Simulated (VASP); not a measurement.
# VRu (Pm-3m) in VASP: relaxation of cell and atoms with LDA

Aim: the relaxation of cell and atoms of VRu with LDA.

Program: VASP 6.6.1. These are calculated values, not measurements. Logs are shortened: lines on timing, memory, paths and dates and some standing lists are left out, and cuts for length are marked.

## 1. The cell of the first run

It takes space group Pm-3m (No. 221, cubic). Conventional cell: a = 2.990 Å, b = 2.990 Å, c = 2.990 Å, α = 90.00°, β = 90.00°, γ = 90.00°. Within 3.4 Å of V (site symmetry m-3m) lie 8 Ru at 2.59 Å and 6 V at 2.99 Å. Ru (site symmetry m-3m) has 8 V at 2.59 Å and 6 Ru at 2.99 Å within 3.4 Å.

## 2. Relaxation of cell and atoms, LDA, collinear spin, ferromagnetic start

INCAR

```
SYSTEM = VRu
ALGO = Normal ; EDIFF = 1E-6
EDIFFG = -0.005 ; ENCUT = 600
IBRION = 2 ; ISIF = 3
ISMEAR = -1 ; ISPIN = 2
LASPH = .TRUE. ; LCHARG = .FALSE.
LMAXMIX = 4 ; LORBIT = 11
LREAL = .FALSE. ; LWAVE = .FALSE.
MAGMOM = 1.5 0 ; NELM = 150
NSW = 70 ; PREC = Accurate
SIGMA = 0.05
```

KPOINTS

```
k-points
0
G
  14 14 14
  0 0 0
```

POSCAR

```
VRu
1.0
    2.9900000000      0.0000000000      0.0000000000
    0.0000000000      2.9900000000      0.0000000000
    0.0000000000      0.0000000000      2.9900000000
V Ru
1 1
Direct
    0.5000000000      0.5000000000      0.5000000000
    0.0000000000      0.0000000000      0.0000000000
```

Potentials or basis: VASP PAW LDA potentials, release 64 (V_sv, Ru_pv).

On the command line:

```sh
cat potpaw_LDA.64/V_sv/POTCAR potpaw_LDA.64/Ru_pv/POTCAR > POTCAR
mpirun -np 1 vasp_std > vasp.out
```

OUTCAR:

```text
SYSTEM = VRu
   EDIFF = 1E-6
   EDIFFG = -0.005
   ENCUT = 600
   IBRION = 2
   ISIF = 3
   ISMEAR = -1
   ISPIN = 2
   LASPH = .TRUE.
   LORBIT = 11
   LREAL = .FALSE.
   NELM = 150
   NSW = 70
   PREC = Accurate

 ion  position               nearest neighbor table
   1  0.500  0.500  0.500-   2 2.59   2 2.59   2 2.59   2 2.59   2 2.59   2 2.59   2 2.59   2 2.59

   2  0.000  0.000  0.000-   1 2.59   1 2.59   1 2.59   1 2.59   1 2.59   1 2.59   1 2.59   1 2.59

  LATTYP: Found a simple cubic cell.
 ALAT       =     2.9900000000

  Lattice vectors:

 A1 = (   2.9900000000,   0.0000000000,   0.0000000000)
 A2 = (   0.0000000000,   2.9900000000,   0.0000000000)
 A3 = (   0.0000000000,   0.0000000000,   2.9900000000)

Analysis of symmetry for initial positions (statically):
=====================================================================
 Subroutine PRICEL returns:
 Original cell was already a primitive cell.

 Routine SETGRP: Setting up the symmetry group for a
 simple cubic supercell.

 Subroutine GETGRP returns: Found 48 space group operations
 (whereof 48 operations were pure point group operations)
 out of a pool of 48 trial point group operations.

The static configuration has the point symmetry O_h .

Analysis of symmetry for dynamics (positions and initial velocities):
=====================================================================
 Subroutine PRICEL returns:
 Original cell was already a primitive cell.

 Routine SETGRP: Setting up the symmetry group for a
 simple cubic supercell.

 Subroutine GETGRP returns: Found 48 space group operations
 (whereof 48 operations were pure point group operations)
 out of a pool of 48 trial point group operations.

The dynamic configuration has the point symmetry O_h .

Analysis of structural, dynamic, and magnetic symmetry:
=====================================================================
 Subroutine PRICEL returns:
 Original cell was already a primitive cell.

 Routine SETGRP: Setting up the symmetry group for a
 simple cubic supercell.

 Subroutine GETGRP returns: Found 48 space group operations
 (whereof 48 operations were pure point group operations)
 out of a pool of 48 trial point group operations.

The overall configuration has the point symmetry O_h .

 Subroutine INISYM returns: Found 48 space group operations
 (whereof 48 operations are pure point group operations),
 and found     1 'primitive' translations

----------------------------------------------------------------------------------------

                                     Primitive cell

  volume of cell :      26.7309

  direct lattice vectors                    reciprocal lattice vectors
     2.990000000  0.000000000  0.000000000     0.334448161  0.000000000  0.000000000
     0.000000000  2.990000000  0.000000000     0.000000000  0.334448161  0.000000000
     0.000000000  0.000000000  2.990000000     0.000000000  0.000000000  0.334448161

  length of vectors
     2.990000000  2.990000000  2.990000000     0.334448161  0.334448161  0.334448161

  position of ions in fractional coordinates (direct lattice)
     0.500000000  0.500000000  0.500000000
     0.000000000  0.000000000  0.000000000

  ion indices of the primitive-cell ions
   primitive index   ion index
                 1           1
                 2           2

----------------------------------------------------------------------------------------

 KPOINTS: k-points

Automatic generation of k-mesh.
 Grid dimensions read from file:
 generate k-points for:   14   14   14

 Generating k-lattice:

  Cartesian coordinates                     Fractional coordinates (reciprocal lattice)
     0.023889154  0.000000000  0.000000000     0.071428571  0.000000000  0.000000000
     0.000000000  0.023889154  0.000000000     0.000000000  0.071428571  0.000000000
     0.000000000  0.000000000  0.023889154     0.000000000  0.000000000  0.071428571

  Length of vectors
     0.023889154  0.023889154  0.023889154

  Shift w.r.t. Gamma in fractional coordinates (k-lattice)
     0.000000000  0.000000000  0.000000000

 Subroutine IBZKPT returns following result:
 ===========================================

 Found    120 irreducible k-points:

 Following reciprocal coordinates:
            Coordinates               Weight
  0.000000  0.000000  0.000000      1.000000
  0.071429  0.000000  0.000000      6.000000
  0.142857  0.000000  0.000000      6.000000
  0.214286  0.000000  0.000000      6.000000
  0.285714  0.000000  0.000000      6.000000
  0.357143  0.000000  0.000000      6.000000
[... 16 lines left out ...]
  0.285714  0.214286  0.000000     24.000000
  0.357143  0.214286  0.000000     24.000000
 [... further k-points ...]
   k-points           NKPTS =    120   k-points in BZ     NKDIM =    120   number of bands    NBANDS=     18
   number of dos      NEDOS =    301   number of ions     NIONS =      2
   total plane-waves  NPLWV =  13824
   dimension x,y,z NGX =    24 NGY =   24 NGZ =   24
   dimension x,y,z NGXF=    48 NGYF=   48 NGZF=   48
   ions per type =               1   1
   NGX,Y,Z   is equivalent  to a cutoff of  13.34, 13.34, 13.34 a.u.
   NGXF,Y,Z  is equivalent  to a cutoff of  26.69, 26.69, 26.69 a.u.
 SYSTEM =  VRu
   PREC   = accura    normal or accurate (medium, high low for compatibility)
   ISTART =      0    job   : 0-new  1-cont  2-samecut
   ICHARG =      2    charge: 1-file 2-atom 10-const
   ISPIN  =      2    spin polarized calculation?
   LNONCOLLINEAR =      F non collinear calculations
   LSORBIT =      F    spin-orbit coupling
   LASPH  =      T    aspherical Exc in radial PAW
   ENCUT  =  600.0 eV  44.10 Ry    6.64 a.u.   5.97  5.97  5.97*2*pi/ulx,y,z
   NELM   =    150;   NELMIN=  2; NELMDL= -5     # of ELM steps
   EDIFF  = 0.1E-05   stopping-criterion for ELM
   LREAL  =      F    real-space projection
   EDIFFG = -.5E-02   stopping-criterion for IOM
   NSW    =     70    number of steps for IOM
   IBRION =      2    ionic relax: 0-MD 1-quasi-New 2-CG
   NFREE  =      1    steps in history (QN), initial steepest desc. (CG)
   ISIF   =      3    stress and relaxation
   ISYM   =      2    0-nonsym 1-usesym 2-fastsym
   POTIM  = 0.5000    time-step for ionic-motion
   TEBEG  =    0.0;   TEEND  =   0.0 temperature during run
   PSTRESS=    0.0 pullay stress
   NELECT =      27.0000    total number of electrons
   NUPDOWN=      -1.0000    fix difference up-down
   EMIN   =  10.00;   EMAX   =-10.00  energy-range for DOS
   EFERMI =   0.00;   METHOD = LEGACY
   ISMEAR =    -1;   SIGMA  =   0.05  broadening in eV -4-tet -1-fermi 0-gaus
   EFERMI_NEDOS =   21; number of points for ismear=-14 and -15
   IALGO  =     38    algorithm
   IMIX   =      4    mixing-type and parameters
     AMIX     =   0.40;   BMIX     =  1.00
     AMIX_MAG =   1.60;   BMIX_MAG =  1.00
  volume/ion in A,a.u.               =      13.37        90.19
  Fermi-wavevector in a.u.,A,eV,Ry     =   1.642574  3.104014 36.709182  2.698049
  Thomas-Fermi vector in A             =   2.732853
   LORBIT       =     11    0 simple, 1 ext, 2 COOP (PROOUT), +10 PAW based schemes
   GGA     = CA    functional components
   LHFCALC =     F    Hartree Fock is set to
   AEXX    =    0.0000 exact exchange contribution
   IVDW    =     0    specifies the selected vdW correction
   LEPSILON=     F    determine dielectric tensor
   LRPA    =     F    only Hartree local field effects (RPA)
 conjugate gradient relaxation of ions
 spin polarized calculation
  energy-cutoff  :      600.00
  volume of cell :       26.73
 maximum number of plane-waves:       912
 NGX is ok and might be reduce to    24

--------------------------------------- Ionic step        1  -------------------------------------------

 number of electron      26.9999991 magnetization       0.0029999

 Free energy of the ion-electron system (eV)
  ---------------------------------------------------
  ext. energy  EPLUGINS =         0.00000000
  ---------------------------------------------------
  free energy    TOTEN  =       -21.03096224 eV

  energy without entropy =      -21.00367011  energy(sigma->0) =      -21.01731617

------------------------ aborting loop because EDIFF is reached ----------------------------------------

  FORCE on cell =-STRESS in cart. coord.  units (eV):
  Direction    XX          YY          ZZ          XY          YZ          ZX
  --------------------------------------------------------------------------------------
  -------------------------------------------------------------------------------------
  Total       -1.7622899     -1.7622899     -1.7622899     -0.0000000      0.0000000     -0.0000000
  in kB     -105.6268609   -105.6268609   -105.6268609     -0.0000000      0.0000000     -0.0000000
  external PRESSURE =    -105.6268609 kB  Pullay stress =       0.0000000 kB
[... 209 lines left out ...]
 number of electron      27.0000006 magnetization       0.0000000

 number of electron      27.0000006 magnetization      -0.0000003

 Free energy of the ion-electron system (eV)
  ---------------------------------------------------
  ext. energy  EPLUGINS =         0.00000000
  ---------------------------------------------------
  free energy    TOTEN  =       -21.06625676 eV

  energy without entropy =      -21.04070651  energy(sigma->0) =      -21.05348164

 E-fermi :  12.6090     XC(G=0): -14.1235

 val. band max:       12.5964932026   @ k =   0.4286   0.2857   0.0714
 cond. band min:      12.6168382050   @ k =   0.3571   0.0000   0.0000
 fundamental gap:      0.0203450023
 Fermi energy:        12.6089735890

 spin component 1

 k-point     1 :       0.0000    0.0000    0.0000
  band No.  band energies     occupation
      1     -51.4436      1.00000
      2     -30.4887      1.00000
      3     -30.4887      1.00000
      4     -30.4887      1.00000
      5     -25.5893      1.00000
      6     -25.5893      1.00000
[... 481 lines left out ...]
      5     -25.7631      1.00000
      6     -25.6591      1.00000
[... 10 lines left out ...]
     17      13.7793      0.00000
     18      14.9567      0.00000

 [... further k-points ...]

 spin component 2

 k-point     1 :       0.0000    0.0000    0.0000
  band No.  band energies     occupation
      1     -51.4436      1.00000
      2     -30.4887      1.00000
      3     -30.4887      1.00000
      4     -30.4887      1.00000
      5     -25.5893      1.00000
      6     -25.5893      1.00000
[... 481 lines left out ...]
      5     -25.7631      1.00000
      6     -25.6591      1.00000
[... 10 lines left out ...]
     17      13.7793      0.00000
     18      14.9567      0.00000

 [... further k-points ...]

------------------------ aborting loop because EDIFF is reached ----------------------------------------

  FORCE on cell =-STRESS in cart. coord.  units (eV):
  Direction    XX          YY          ZZ          XY          YZ          ZX
  --------------------------------------------------------------------------------------
  -------------------------------------------------------------------------------------
  Total       -0.0040791     -0.0040791     -0.0040791      0.0000000     -0.0000000      0.0000000
  in kB       -0.2543312     -0.2543312     -0.2543312      0.0000000     -0.0000000      0.0000000
  external PRESSURE =      -0.2543312 kB  Pullay stress =       0.0000000 kB
[... 17 lines left out ...]
  FREE ENERGIE OF THE ION-ELECTRON SYSTEM (eV)
  ---------------------------------------------------
  free  energy   TOTEN  =       -21.0662567606 eV

  energy  without entropy=      -21.0407065118  energy(sigma->0) =      -21.05348164

 reached required accuracy - stopping structural energy minimisation

 total charge

# of ion       s       p       d       tot
------------------------------------------
    1        2.348   6.281   3.080  11.709
    2        0.432   6.321   6.051  12.805
--------------------------------------------------
tot          2.780  12.603   9.132  24.514

 magnetization (x)

# of ion       s       p       d       tot
------------------------------------------
    1       -0.000  -0.000  -0.000  -0.000
    2        0.000  -0.000   0.000   0.000
--------------------------------------------------
tot         -0.000  -0.000   0.000   0.000
```

Run time: 9.3 min. Hardware: 1 thread of Intel Xeon 8259CL, shared host; peak memory 0.24 GiB.

Results:

```
Free energy                                           : -21.0663 eV
Relaxed volume                                        : 12.85 Å³/atom
Relaxed cell                                          : a = 2.951 Å, b = 2.951 Å, c = 2.951 Å, α = 90.00°, β = 90.00°, γ = 90.00°
Space group after relaxing (to 0.1 Å)                 : Pm-3m (No. 221)
Energy gained by relaxing                             : 17.6 meV/atom
Ionic steps                                           : 7
Pressure after relaxing                               : 0.0 GPa
Net moment                                            : 0.00 μB per cell
Valence electrons inside the program's atomic spheres : V 11.71; Ru 12.80
```

Step by step:
```csv
step,energy change (eV),largest force (eV/Å),pressure (GPa),volume (Å³)
1,0.0000,0.0000,-10.56,26.73
2,0.1733,0.0000,32.48,23.46
3,-0.0353,0.0000,-0.40,25.73
4,-0.0353,0.0000,-0.07,25.70
5,-0.0353,0.0000,0.17,25.68
6,-0.0353,0.0000,-0.28,25.72
7,-0.0353,0.0000,-0.03,25.70
```

Final structure:
```yaml
crystal:
  lattice:
    - [2.95093, 0.00000, 0.00000]
    - [0.00000, 2.95093, 0.00000]
    - [0.00000, 0.00000, 2.95093]
  atoms:
    - { symbol: V, position: [0.50000, 0.50000, 0.50000] }
    - { symbol: Ru, position: [0.00000, 0.00000, 0.00000] }
```

Levels at points of the mesh, in eV from the Fermi level:
Spin up:
| k point | band 10 | band 11 | band 12 | band 13 | band 14 | band 15 | band 16 | band 17 |
| --- | --- | --- | --- | --- | --- | --- | --- | --- |
| (0.00, 0.00, 0.00) | -6.08 | -2.23 | -2.23 | -2.23 | 0.66 | 0.66 | 2.39 | 2.39 |
| (0.50, 0.00, 0.00) | -3.90 | -2.38 | -2.38 | -2.03 | -0.94 | -0.44 | -0.44 | 0.67 |
| (0.50, 0.50, 0.00) | -4.02 | -4.02 | 0.22 | 0.34 | 0.90 | 0.97 | 0.97 | 1.59 |
| (0.50, 0.50, 0.50) | -4.42 | -2.28 | -2.28 | -2.28 | 0.32 | 0.32 | 1.66 | 1.66 |
Spin down:
| k point | band 10 | band 11 | band 12 | band 13 | band 14 | band 15 | band 16 | band 17 |
| --- | --- | --- | --- | --- | --- | --- | --- | --- |
| (0.00, 0.00, 0.00) | -6.08 | -2.23 | -2.23 | -2.23 | 0.66 | 0.66 | 2.39 | 2.39 |
| (0.50, 0.00, 0.00) | -3.90 | -2.38 | -2.38 | -2.03 | -0.94 | -0.44 | -0.44 | 0.67 |
| (0.50, 0.50, 0.00) | -4.02 | -4.02 | 0.22 | 0.34 | 0.90 | 0.97 | 0.97 | 1.59 |
| (0.50, 0.50, 0.50) | -4.42 | -2.28 | -2.28 | -2.28 | 0.32 | 0.32 | 1.66 | 1.66 |

Caveat: the moments typed at the start vanished in this run. LDA usually gives volumes a few per cent too small.
